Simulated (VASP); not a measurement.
Write the native input for VASP 6.6.1 that does the following.

- Task: single point
- Functional: LDA
- Potentials or basis: VASP PAW LDA potentials, release 64 (Al, Ag)
- Cutoff: 520 eV
- k mesh: 7 × 7 × 4
- Occupations: fermi-dirac, width 0.1 eV
- Spin: no spin polarisation
- Dipole correction: no
- Further INCAR settings: ALGO = Normal; EDIFF = 1e-06; NBANDS = 14

The structure of AlAg lies in POSCAR:

```
AlAg
1.0
    2.9263865500      0.0000000000      0.0000000000
   -1.4631932800      2.5343251000      0.0000000000
    0.0000000000      0.0000000000      4.4276044300
Al Ag
1 1
Direct
   -0.0028846487     -0.0322669628      0.5093787509
    0.6690505768      0.2886653452      0.0043224440
```

One way to write it, as run:

INCAR

```
PREC = Accurate ; ENCUT = 520
EDIFF = 1E-6 ; ISMEAR = -1
SIGMA = 0.1 ; LREAL = F
LASPH = T ; NELM = 80
ALGO = Normal ; ISIF = 2
LWAVE = F ; LCHARG = T
LELF = T ; LVHAR = T
NBANDS = 14
```

KPOINTS

```
Automatic mesh
0
Gamma
  7 7 4
```

Potentials or basis: VASP PAW LDA potentials, release 64 (Al, Ag).

Command:

```console
$ cat potpaw_LDA.64/Al/POTCAR potpaw_LDA.64/Ag/POTCAR > POTCAR
$ mpirun -np 1 vasp_std > vasp.out
```

Results of the run:

```json
{
 "Pressure": "-4.6 GPa",
 "Largest force": "0.116 eV/Å",
 "Band gap on the k mesh": "zero (band 7 reaches 9.41 eV, above the bottom of band 8 at 8.22 eV)"
}
```

Wall time 47 s on 1 thread of Intel Xeon 8259CL (shared host), peak memory 0.17 GiB.
